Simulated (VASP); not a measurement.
# ZrN (Fm-3m) in VASP: a series of runs

The runs below take ZrN through single point, with LDA.

Everything below comes from runs of VASP 6.6.1. Logs are shortened: lines on timing, memory, paths and dates and some standing lists are left out, and cuts for length are marked.

### Step 1. The cell of the first run

It takes space group Fm-3m (No. 225, cubic). Conventional cell: a = 4.585 Å, b = 4.585 Å, c = 4.585 Å, α = 90.00°, β = 90.00°, γ = 90.00°. Within 3.0 Å of Zr (site symmetry m-3m) lie 6 N at 2.29 Å. N (site symmetry m-3m) has 6 Zr at 2.29 Å within 3.0 Å.

### Step 2. Single point, LDA, collinear spin (12.05 Å³/atom)

The input, INCAR:

```
PREC     = Accurate       # precision mode
ENCUT    = 600            # plane-wave cutoff, eV
EDIFF    = 1E-6           # SCF threshold, eV
ISMEAR   = 0              # smearing method
SIGMA    = 0.15           # smearing width, eV
LREAL    = F              # projectors in reciprocal space
LASPH    = T              # aspherical terms in the spheres
NELM     = 200            # most SCF steps
ALGO     = Normal         # electronic algorithm
ISIF     = 2              # what is computed and relaxed
LWAVE    = F              # write WAVECAR
LCHARG   = T              # write CHGCAR
ISPIN    = 2              # spin polarisation
MAGMOM   = 0.5 0          # initial moments
LORBIT   = 11             # projections on sites
NUPDOWN  = 0.5            # fixed moment
LMAXMIX  = 4              # l up to which the mixer works
GGA      = CA             # functional
LELF     = T              # ELF
LVHAR    = T            
NBANDS   = 20             # bands
GGA_COMPAT= F
```

The input, KPOINTS:

```
Automatic mesh
0
Gamma
  18 18 18
```

The input, POSCAR:

```
ZrN
1.0
    0.0000000000      2.2923501359      2.2923501359
    2.2923501359      0.0000000000      2.2923501359
    2.2923501359      2.2923501359      0.0000000000
Zr N
1 1
Direct
    0.0000000000      0.0000000000      0.0000000000
    0.5000000000      0.5000000000      0.5000000000
```

Potentials or basis: VASP PAW LDA potentials, release 64 (Zr_sv, N).

Launch:

```sh
cat potpaw_LDA.64/Zr_sv/POTCAR potpaw_LDA.64/N/POTCAR > POTCAR
mpirun -np 1 vasp_std > vasp.out
```

OUTCAR:

```text
PREC = Accurate
   ENCUT = 600
   EDIFF = 1E-6
   ISMEAR = 0
   LREAL = F
   LASPH = T
   NELM = 200
   ISIF = 2
   ISPIN = 2
   LORBIT = 11
   NUPDOWN = 0.5
   GGA = CA

 ion  position               nearest neighbor table
   1  0.000  0.000  0.000-   2 2.29   2 2.29   2 2.29   2 2.29   2 2.29   2 2.29
   2  0.500  0.500  0.500-   1 2.29   1 2.29   1 2.29   1 2.29   1 2.29   1 2.29

  LATTYP: Found a face centered cubic cell.
 ALAT       =     4.5847002718

  Lattice vectors:

 A1 = (   0.0000000000,   2.2923501359,   2.2923501359)
 A2 = (   2.2923501359,   0.0000000000,   2.2923501359)
 A3 = (   2.2923501359,   2.2923501359,   0.0000000000)

Analysis of symmetry for initial positions (statically):
=====================================================================
 Subroutine PRICEL returns:
 Original cell was already a primitive cell.

 Routine SETGRP: Setting up the symmetry group for a
 face centered cubic supercell.

 Subroutine GETGRP returns: Found 48 space group operations
 (whereof 48 operations were pure point group operations)
 out of a pool of 48 trial point group operations.

The static configuration has the point symmetry O_h .

Analysis of symmetry for dynamics (positions and initial velocities):
=====================================================================
 Subroutine PRICEL returns:
 Original cell was already a primitive cell.

 Routine SETGRP: Setting up the symmetry group for a
 face centered cubic supercell.

 Subroutine GETGRP returns: Found 48 space group operations
 (whereof 48 operations were pure point group operations)
 out of a pool of 48 trial point group operations.

The dynamic configuration has the point symmetry O_h .

Analysis of structural, dynamic, and magnetic symmetry:
=====================================================================
 Subroutine PRICEL returns:
 Original cell was already a primitive cell.

 Routine SETGRP: Setting up the symmetry group for a
 face centered cubic supercell.

 Subroutine GETGRP returns: Found 48 space group operations
 (whereof 48 operations were pure point group operations)
 out of a pool of 48 trial point group operations.

The overall configuration has the point symmetry O_h .

 Subroutine INISYM returns: Found 48 space group operations
 (whereof 48 operations are pure point group operations),
 and found     1 'primitive' translations

----------------------------------------------------------------------------------------

                                     Primitive cell

  volume of cell :      24.0920

  direct lattice vectors                    reciprocal lattice vectors
     0.000000000  2.292350136  2.292350136    -0.218116767  0.218116767  0.218116767
     2.292350136  0.000000000  2.292350136     0.218116767 -0.218116767  0.218116767
     2.292350136  2.292350136  0.000000000     0.218116767  0.218116767 -0.218116767

  length of vectors
     3.241872652  3.241872652  3.241872652     0.377789322  0.377789322  0.377789322

  position of ions in fractional coordinates (direct lattice)
     0.000000000  0.000000000  0.000000000
     0.500000000  0.500000000  0.500000000

  ion indices of the primitive-cell ions
   primitive index   ion index
                 1           1
                 2           2

----------------------------------------------------------------------------------------

 KPOINTS: Automatic mesh

Automatic generation of k-mesh.
 Grid dimensions read from file:
 generate k-points for:   18   18   18

 Generating k-lattice:

  Cartesian coordinates                     Fractional coordinates (reciprocal lattice)
    -0.012117598  0.012117598  0.012117598     0.055555556  0.000000000  0.000000000
     0.012117598 -0.012117598  0.012117598     0.000000000  0.055555556  0.000000000
     0.012117598  0.012117598 -0.012117598     0.000000000  0.000000000  0.055555556

  Length of vectors
     0.020988296  0.020988296  0.020988296

  Shift w.r.t. Gamma in fractional coordinates (k-lattice)
     0.000000000  0.000000000  0.000000000

 Subroutine IBZKPT returns following result:
 ===========================================

 Found    195 irreducible k-points:

 Following reciprocal coordinates:
            Coordinates               Weight
  0.000000  0.000000  0.000000      1.000000
  0.055556  0.000000  0.000000      8.000000
  0.111111  0.000000  0.000000      8.000000
  0.166667  0.000000  0.000000      8.000000
  0.222222  0.000000  0.000000      8.000000
  0.277778  0.000000  0.000000      8.000000
[... 16 lines left out ...]
 -0.277778  0.055556  0.000000     24.000000
 -0.222222  0.055556  0.000000     24.000000
 [... further k-points ...]
   k-points           NKPTS =    195   k-points in BZ     NKDIM =    195   number of bands    NBANDS=     20
   number of dos      NEDOS =    301   number of ions     NIONS =      2
   total plane-waves  NPLWV =  21952
   dimension x,y,z NGX =    28 NGY =   28 NGZ =   28
   dimension x,y,z NGXF=    56 NGYF=   56 NGZF=   56
   ions per type =               1   1
   NGX,Y,Z   is equivalent  to a cutoff of  14.36, 14.36, 14.36 a.u.
   NGXF,Y,Z  is equivalent  to a cutoff of  28.72, 28.72, 28.72 a.u.
 SYSTEM =  unknown system
   PREC   = accura    normal or accurate (medium, high low for compatibility)
   ISTART =      0    job   : 0-new  1-cont  2-samecut
   ICHARG =      2    charge: 1-file 2-atom 10-const
   ISPIN  =      2    spin polarized calculation?
   LNONCOLLINEAR =      F non collinear calculations
   LSORBIT =      F    spin-orbit coupling
   LASPH  =      T    aspherical Exc in radial PAW
   ENCUT  =  600.0 eV  44.10 Ry    6.64 a.u.   6.47  6.47  6.47*2*pi/ulx,y,z
   NELM   =    200;   NELMIN=  2; NELMDL= -5     # of ELM steps
   EDIFF  = 0.1E-05   stopping-criterion for ELM
   LREAL  =      F    real-space projection
   EDIFFG = 0.1E-04   stopping-criterion for IOM
   NSW    =      0    number of steps for IOM
   IBRION =     -1    ionic relax: 0-MD 1-quasi-New 2-CG
   NFREE  =      0    steps in history (QN), initial steepest desc. (CG)
   ISIF   =      2    stress and relaxation
   ISYM   =      2    0-nonsym 1-usesym 2-fastsym
   POTIM  = 0.5000    time-step for ionic-motion
   TEBEG  =    0.0;   TEEND  =   0.0 temperature during run
   PSTRESS=    0.0 pullay stress
   NELECT =      17.0000    total number of electrons
   NUPDOWN=       0.5000    fix difference up-down
   EMIN   =  10.00;   EMAX   =-10.00  energy-range for DOS
   EFERMI =   0.00;   METHOD = LEGACY
   ISMEAR =     0;   SIGMA  =   0.15  broadening in eV -4-tet -1-fermi 0-gaus
   EFERMI_NEDOS =   21; number of points for ismear=-14 and -15
   IALGO  =     38    algorithm
   IMIX   =      4    mixing-type and parameters
     AMIX     =   0.40;   BMIX     =  1.00
     AMIX_MAG =   1.60;   BMIX_MAG =  1.00
  volume/ion in A,a.u.               =      12.05        81.29
  Fermi-wavevector in a.u.,A,eV,Ry     =   1.457472  2.754223 28.901826  2.124224
  Thomas-Fermi vector in A             =   2.574269
   LORBIT       =     11    0 simple, 1 ext, 2 COOP (PROOUT), +10 PAW based schemes
   GGA     = CA    functional components
   LHFCALC =     F    Hartree Fock is set to
   AEXX    =    0.0000 exact exchange contribution
   IVDW    =     0    specifies the selected vdW correction
   LEPSILON=     F    determine dielectric tensor
   LRPA    =     F    only Hartree local field effects (RPA)
 spin polarized calculation
 Gauss-broadening in eV      SIGMA  =   0.15
  energy-cutoff  :      600.00
  volume of cell :       24.09
 maximum number of plane-waves:       825
 NGX is ok and might be reduce to    28

 number of electron      17.0000000 magnetization       0.5000000

 Free energy of the ion-electron system (eV)
  ---------------------------------------------------
  ext. energy  EPLUGINS =         0.00000000
  ---------------------------------------------------
  free energy    TOTEN  =       -22.23409703 eV

  energy without entropy =      -22.22654529  energy(sigma->0) =      -22.23032116

 E-fermi :  10.9534     XC(G=0): -12.7769

 val. band max:       12.2860840390   @ k =  -0.3889   0.2778   0.0556
 cond. band min:      10.9703733005   @ k =  -0.4444   0.3333   0.0556
 fundamental gap:     -1.3157107385
 Fermi energy:        12.3076129624

 spin component 1

 k-point     1 :       0.0000    0.0000    0.0000
  band No.  band energies     occupation
      1     -37.5931      1.00000
      2     -15.3711      1.00000
      3     -15.3711      1.00000
      4     -15.3711      1.00000
      5      -4.3700      1.00000
      6       9.0350      1.00000
[... 12 lines left out ...]
     19      36.2228      0.00000
     20      36.2228      0.00000
[... 507 lines left out ...]
 k-point    24 :      -0.2222    0.0556    0.0000
  band No.  band energies     occupation
      1     -37.5217      1.00000
      2     -15.9667      1.00000
      3     -15.4575      1.00000
      4     -15.4021      1.00000
      5      -3.3254      1.00000
      6       6.0862      1.00000
[... 12 lines left out ...]
     19      35.1608      0.00000
     20      36.1844      0.00000

 [... further k-points ...]

 spin component 2

 k-point     1 :       0.0000    0.0000    0.0000
  band No.  band energies     occupation
      1     -37.4348      1.00000
      2     -15.1927      1.00000
      3     -15.1927      1.00000
      4     -15.1927      1.00000
      5      -4.2163      1.00000
      6       9.1788      1.00000
[... 12 lines left out ...]
     19      36.4777      0.00000
     20      36.4777      0.00000
[... 507 lines left out ...]
 k-point    24 :      -0.2222    0.0556    0.0000
  band No.  band energies     occupation
      1     -37.3639      1.00000
      2     -15.7853      1.00000
      3     -15.2782      1.00000
      4     -15.2231      1.00000
      5      -3.1775      1.00000
      6       6.2704      1.00000
[... 12 lines left out ...]
     19      35.3407      0.00000
     20      36.3755      0.00000

 [... further k-points ...]

------------------------ aborting loop because EDIFF is reached ----------------------------------------

  FORCE on cell =-STRESS in cart. coord.  units (eV):
  Direction    XX          YY          ZZ          XY          YZ          ZX
  --------------------------------------------------------------------------------------
  -------------------------------------------------------------------------------------
  Total       -1.2190646     -1.2190646     -1.2190646     -0.0000000     -0.0000000     -0.0000000
  in kB      -81.0708008    -81.0708008    -81.0708008     -0.0000000     -0.0000000     -0.0000000
  external PRESSURE =     -81.0708008 kB  Pullay stress =       0.0000000 kB

 VOLUME and BASIS-vectors are now :
 -----------------------------------------------------------------------------
  energy-cutoff  :      600.00
  volume of cell :       24.09
      direct lattice vectors                 reciprocal lattice vectors
     0.000000000  2.292350136  2.292350136    -0.218116767  0.218116767  0.218116767
     2.292350136  0.000000000  2.292350136     0.218116767 -0.218116767  0.218116767
     2.292350136  2.292350136  0.000000000     0.218116767  0.218116767 -0.218116767

 POSITION                                       TOTAL-FORCE (eV/Angst)
 -----------------------------------------------------------------------------------
      0.00000      0.00000      0.00000         0.000000     -0.000000     -0.000000
      2.29235      2.29235      2.29235         0.000000      0.000000      0.000000
 -----------------------------------------------------------------------------------
    total drift:                                0.000000      0.000000      0.000000

  FREE ENERGIE OF THE ION-ELECTRON SYSTEM (eV)
  ---------------------------------------------------
  free  energy   TOTEN  =       -22.2340970288 eV

  energy  without entropy=      -22.2265452869  energy(sigma->0) =      -22.23032116

 total charge

# of ion       s       p       d       tot
------------------------------------------
    1        2.164   6.032   1.693   9.889
    2        1.225   2.445   0.000   3.671
--------------------------------------------------
tot          3.389   8.477   1.693  13.559

 magnetization (x)

# of ion       s       p       d       tot
------------------------------------------
    1        0.003   0.001   0.277   0.281
    2        0.001   0.057   0.000   0.058
--------------------------------------------------
tot          0.004   0.058   0.277   0.340
```

Run time: 4.1 min. Hardware: 1 thread of Oxide Virtual Turin-like, shared host; peak memory 0.25 GiB.

What came out:

```
Free energy                                           : -22.2341 eV
Pressure                                              : -8.1 GPa
Net moment                                            : 0.50 μB per cell
Site moments                                          : Zr +0.28; N +0.06 μB
Valence electrons inside the program's atomic spheres : Zr 9.89; N 3.67
```

Caveat: the cell stands under tension; the total moment is fixed, so each spin has its own Fermi level and the state may be an excited one.

### Step 3. Single point, LDA, collinear spin (12.05 Å³/atom)

The input, INCAR:

```
PREC     = Accurate       # precision mode
ENCUT    = 600            # plane-wave cutoff, eV
EDIFF    = 1E-6           # SCF threshold, eV
ISMEAR   = 0              # smearing method
SIGMA    = 0.15           # smearing width, eV
LREAL    = False          # projectors in reciprocal space
LASPH    = True           # aspherical terms in the spheres
NELM     = 200            # most SCF steps
ALGO     = Normal         # electronic algorithm
ISIF     = 2              # what is computed and relaxed
LWAVE    = False          # write WAVECAR
LCHARG   = False          # write CHGCAR
ISPIN    = 2              # spin polarisation
MAGMOM   = 0.625 0        # initial moments
LORBIT   = 11             # projections on sites
NUPDOWN  = 0.625          # fixed moment
LMAXMIX  = 4              # l up to which the mixer works
GGA      = CA             # functional
NBANDS   = 20             # bands
GGA_COMPAT= False
```

KPOINTS is that of step 2.

POSCAR is that of step 2.

Potentials or basis: VASP PAW LDA potentials, release 64 (Zr_sv, N).

Launch:

```sh
cat potpaw_LDA.64/Zr_sv/POTCAR potpaw_LDA.64/N/POTCAR > POTCAR
mpirun -np 1 vasp_std > vasp.out
```

OUTCAR:

```text
PREC = Accurate
   ENCUT = 600
   EDIFF = 1E-6
   ISMEAR = 0
   LREAL = False
   LASPH = True
   NELM = 200
   ISIF = 2
   ISPIN = 2
   LORBIT = 11
   NUPDOWN = 0.625
   GGA = CA

 ion  position               nearest neighbor table
   1  0.000  0.000  0.000-   2 2.29   2 2.29   2 2.29   2 2.29   2 2.29   2 2.29
   2  0.500  0.500  0.500-   1 2.29   1 2.29   1 2.29   1 2.29   1 2.29   1 2.29

  LATTYP: Found a face centered cubic cell.
 ALAT       =     4.5847002718

  Lattice vectors:

[... 1320 lines left out ...]
  external PRESSURE =     -72.4430695 kB  Pullay stress =       0.0000000 kB

 VOLUME and BASIS-vectors are now :
 -----------------------------------------------------------------------------
  energy-cutoff  :      600.00
  volume of cell :       24.09
      direct lattice vectors                 reciprocal lattice vectors
     0.000000000  2.292350136  2.292350136    -0.218116767  0.218116767  0.218116767
     2.292350136  0.000000000  2.292350136     0.218116767 -0.218116767  0.218116767
     2.292350136  2.292350136  0.000000000     0.218116767  0.218116767 -0.218116767

 POSITION                                       TOTAL-FORCE (eV/Angst)
 -----------------------------------------------------------------------------------
      0.00000      0.00000      0.00000        -0.000000      0.000000      0.000000
      2.29235      2.29235      2.29235         0.000000     -0.000000     -0.000000
 -----------------------------------------------------------------------------------
    total drift:                                0.000000      0.000000      0.000000

  FREE ENERGIE OF THE ION-ELECTRON SYSTEM (eV)
  ---------------------------------------------------
  free  energy   TOTEN  =       -22.1386847080 eV

  energy  without entropy=      -22.1322982656  energy(sigma->0) =      -22.13549149

 total charge

# of ion       s       p       d       tot
------------------------------------------
    1        2.164   6.032   1.695   9.891
    2        1.226   2.445   0.000   3.671
--------------------------------------------------
tot          3.390   8.477   1.695  13.562

 magnetization (x)

# of ion       s       p       d       tot
------------------------------------------
    1        0.004   0.002   0.344   0.350
    2        0.002   0.072   0.000   0.074
--------------------------------------------------
tot          0.006   0.074   0.344   0.424
```

stdout:

```text
POSCAR found type information on POSCAR ZrN
 POSCAR found :  2 types and       2 ions
 scaLAPACK will be used
 LDA part: xc-table for (Slater(with rela. corr.)+CA(PZ))
 , standard interpolation
 POSCAR, INCAR and KPOINTS ok, starting setup
 FFT: planning ... GRIDC
 FFT: planning ... GRID_SOFT
 FFT: planning ... GRID
 WAVECAR not read
 entering main loop
```

Run time: 4.2 min. Hardware: 1 thread of Oxide Virtual Turin-like, shared host; peak memory 0.25 GiB.

Results:

```yaml
Free_energy: -22.1387 eV
Pressure: -7.2 GPa
Net_moment: 0.62 μB per cell
Site_moments: Zr +0.35; N +0.07 μB
Valence_electrons_inside_the_program's_atomic_spheres: Zr 9.89; N 3.67
```

Caveat: the cell stands under tension; the total moment is fixed, so each spin has its own Fermi level and the state may be an excited one.
